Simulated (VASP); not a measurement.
Input of a VASP 6.6.1 run:

The input INCAR:

```
PREC     = Accurate       # precision mode
ENCUT    = 600            # plane-wave cutoff, eV
EDIFF    = 1E-6           # SCF threshold, eV
ISMEAR   = 0              # smearing method
SIGMA    = 0.01           # smearing width, eV
LREAL    = F              # projectors in reciprocal space
LASPH    = T              # aspherical terms in the spheres
NELM     = 120            # most SCF steps
ALGO     = Normal         # electronic algorithm
ISIF     = 2              # what is computed and relaxed
LWAVE    = F              # write WAVECAR
LCHARG   = T              # write CHGCAR
GGA      = PS             # functional
LELF     = T              # ELF
LVHAR    = T            
NBANDS   = 11             # bands
GGA_COMPAT= F
```

KPOINTS

```
regular mesh
0
Gamma
  10 10 10
```

The input POSCAR:

```
MgS
1.0
    0.0000000000      2.8256322245      2.8256322245
    2.8256322245      0.0000000000      2.8256322245
    2.8256322245      2.8256322245      0.0000000000
Mg S
1 1
Direct
    0.0000000000      0.0000000000      0.0000000000
    0.2500000000      0.2500000000      0.2500000000
```

Potentials or basis: VASP PAW PBE potentials, release 64 (Mg, S).

Launch:

```console
$ cat potpaw_PBE.64/Mg/POTCAR potpaw_PBE.64/S/POTCAR > POTCAR
$ mpirun -np 1 vasp_std > vasp.out
```

What does it give for the band gap on the k mesh?

3.32 eV.

Estimate the pressure.

-0.1 GPa.

Caveat: the PAW data sets were made with another functional, which shifts forces and pressure a little. A k mesh can miss the band edges.

Run time: the PBEsol single point behind this (2 atoms in its input) took 27 s (wall time) on one MPI rank of Intel Xeon 8481C. The host was shared, so the time is rough.
